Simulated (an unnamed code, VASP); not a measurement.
**PtS2 in VASP and in the unnamed code**

Contents of INCAR:

```
PREC = Accurate ; ENCUT = 400
EDIFF = 1E-6 ; ISMEAR = 0
SIGMA = 0.04 ; LREAL = F
LASPH = T ; NELM = 120
ALGO = Normal ; ISIF = 2
LWAVE = F ; LCHARG = F
LDIPOL = T ; IDIPOL = 3
DIPOL = 0.5 0.5 0.421 ; GGA = PE
IVDW = 12 ; NBANDS = 43
GGA_COMPAT = F ; NELMDL = -8
```

The input KPOINTS:

```
regular mesh
0
Gamma
  6 6 1
```

POSCAR

```
PtS2
1.0
    0.0000000300      6.4112814759      0.0000000000
   -5.5523326439     -3.2056407120      0.0000000000
    0.0000000000      0.0000000000     20.6600000000
S Pt
6 3
Direct
    0.6666670000      0.6666670000      0.3657088299
    0.3309648925      0.9998403434      0.3657101269
    0.9978258838      0.3309555025      0.3657098420
    0.3331233766      0.3346584831      0.4771786001
    0.9993284414      0.6644798631      0.4771911180
    0.6629482745      0.9982963502      0.4771901408
    0.3318108938      0.6658169263      0.4210253205
   -0.0015277601     -0.0008493623      0.4221666462
    0.6651388733      0.3324795079      0.4214784586
```

Input for the unnamed code:

```yaml
crystal:
  lattice:
    - [3.0e-08, 6.4112814759, 0.0]
    - [-5.5523326439, -3.205640712, 0.0]
    - [0.0, 0.0, 20.66]
  atoms:
    - { symbol: S, position: [0.666667, 0.666667, 0.3657088299] }
    - { symbol: S, position: [0.3309648925, 0.9998403434, 0.3657101269] }
    - { symbol: S, position: [0.9978258838, 0.3309555025, 0.365709842] }
    - { symbol: Pt, position: [0.3318108938, 0.6658169263, 0.4210253205] }
    - { symbol: Pt, position: [-0.0015277601, -0.0008493623, 0.4221666462] }
    - { symbol: Pt, position: [0.6651388733, 0.3324795079, 0.4214784586] }
    - { symbol: S, position: [0.3331233766, 0.3346584831, 0.4771786001] }
    - { symbol: S, position: [0.9993284414, 0.6644798631, 0.477191118] }
    - { symbol: S, position: [0.6629482745, 0.9982963502, 0.4771901408] }
basis:
  ecutwfc: 420
kpoints:
  mp_grid: { grid: [6, 6, 1] }
hamiltonian:
  xc: pbe
  dispersion: d3bj
  pseudopotentials: { kind: paw, paw: { folder: soft_1 } }
scf:
  occupations: { method: gaussian, width: 0.04 }
  n_extra_bands: 9
  max_iter: 160
output:
  forces: true
  eigenvalues: true
  write_density: true
  write_potential: true
  elf: true
  volumetric_format: npy
efield:
  axis: 3
  dipole_correction: true
```

Alike in both runs: task single point; functional PBE; dispersion D3(BJ); k mesh 6 × 6 × 1; occupations gaussian, width 0.04 eV; no spin polarisation.

|  | VASP | unnamed code |
| --- | --- | --- |
| version | VASP 6.6.1 | unnamed code |
| potentials or method | VASP PAW PBE potentials, release 64 (S, Pt), cutoff 400 eV | scalar-relativistic, plane waves, PAW |
| valence electrons in the cell | 66 | 90 |

The unnamed code gave:

| Item | Value |
| --- | --- |
| gap on the k mesh at the Fermi level (eV) | 1.53 |
| least direct gap on the mesh (eV) | 1.59 |
| rms of the force components (eV/Å) | 0.033 |

Q: What did VASP give for the same quantities?

A: gap on the k mesh at the Fermi level (eV): 1.54; least direct gap on the mesh (eV): 1.60; rms of the force components (eV/Å): 0.029.

VASP's potentials hold 66 valence electrons a cell and the unnamed code's 90, so a difference there can come from the potentials and not from the codes. The unnamed code's warnings: near symmetry operation missed by atoms.

Neither program's run includes spin-orbit coupling.

How long it took:

- unnamed code: 40 s of wall time on 2 threads of an AMD EPYC 7R13 (Zen 3), started by `dft run input.yaml --threads 2 --pin off --max-ram 32768MiB --backend cpu --events-out ev --progress --plain --runs-dir out`.

Each run was timed once on a shared host, so it is rough. A run may also have computed things that aren't shown. The unnamed code was a development build.
